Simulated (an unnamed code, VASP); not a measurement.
## SrRu3 in VASP and in the unnamed code

File INCAR:

```
SYSTEM = SrRu3
ALGO = Normal
EDIFF = 1E-6
ENCUT = 500
GGA = PE
GGA_COMPAT = .FALSE.
ISIF = 2
ISMEAR = 0
ISPIN = 2
LASPH = .TRUE.
LCHARG = .FALSE.
LMAXMIX = 4
LORBIT = 11
LREAL = .FALSE.
LWAVE = .FALSE.
MAGMOM = 0 1 1 1
NBANDS = 38
NELM = 200
PREC = Accurate
SIGMA = 0.1
```

File KPOINTS:

```
k-points
0
G
  4 4 4
  0 0 0
```

File POSCAR:

```
SrRu3
1.0
    4.1227802096      0.0000000000      0.0000000000
    0.0000000000      4.1227802096      0.0000000000
    0.0000000000      0.0000000000      4.1227802096
Sr Ru
1 3
Direct
    0.0000000000      0.0000000000      0.0000000000
    0.5000000000      0.0000000000      0.5000000000
    0.0000000000      0.5000000000      0.5000000000
    0.5000000000      0.5000000000      0.0000000000
```

Input for the unnamed code:

```yaml
crystal:
  lattice:
    - [4.1227802096, 0.0, 0.0]
    - [0.0, 4.1227802096, 0.0]
    - [0.0, 0.0, 4.1227802096]
  atoms:
    - { symbol: Sr, position: [0.0, 0.0, 0.0] }
    - { symbol: Ru, position: [0.5, 0.0, 0.5], spin: 1.0 }
    - { symbol: Ru, position: [0.0, 0.5, 0.5], spin: 1.0 }
    - { symbol: Ru, position: [0.5, 0.5, 0.0], spin: 1.0 }
basis:
  ecutwfc: 420
kpoints:
  mp_grid: { grid: [4, 4, 4] }
hamiltonian:
  xc: pbe
scf:
  occupations: { method: gaussian, width: 0.1 }
  lower_state_search: "off"
output:
  forces: true
  stress: true
  eigenvalues: true
  populations: true
magnetization:
  spin_polarized: true
```

Change from the starting cell: species swapped into the TmIn3 type (Pm-3m, No. 221).

Alike in both runs: task single point; functional PBE; k mesh 4 × 4 × 4; occupations gaussian, width 0.1 eV; collinear spin.

|  | VASP | unnamed code |
| --- | --- | --- |
| version | VASP 6.6.1 | unnamed code |
| potentials or method | VASP PAW PBE potentials, release 64 (Sr_sv, Ru_pv) | scalar-relativistic, plane waves, PAW |
| plane-wave cutoff (eV) | 500 | 420 |
| valence electrons in the cell | 52 | 58 |

```tsv
	VASP	unnamed code	unnamed code less VASP
gap on the k mesh at the Fermi level (eV)	none	none	-
pressure (GPa)	1.5	1.0	-0.52
net moment per atom (μB)	0.47	0.48	+0.005
```

A gap of «none» marks a metal or a gap that the smearing closes. With one functional, cell and mesh, what is left measures potentials, basis and numerics. VASP's potentials hold 52 valence electrons a cell and the unnamed code's 58, so a difference there can come from the potentials and not from the codes.

The k mesh is coarse, so the values compare programs but aren't converged.

Time and hardware:

|  | VASP | unnamed code |
| --- | --- | --- |
| wall time | not given | 6.2 s |
| run on | 1 core | 1 thread |
| processor | Intel Xeon 8259CL | Arm Neoverse V1 |
| launch command | `mpirun -np 1 vasp_std > vasp.out` | `dft run input.yaml --threads 1 --pin off --max-ram 2048MiB --backend cpu --events-out ev --progress --plain --runs-dir out` |

Each time is that of a single run on a host shared with other jobs, which can slow it. A run may also have computed things that aren't shown. The unnamed code was a development build.
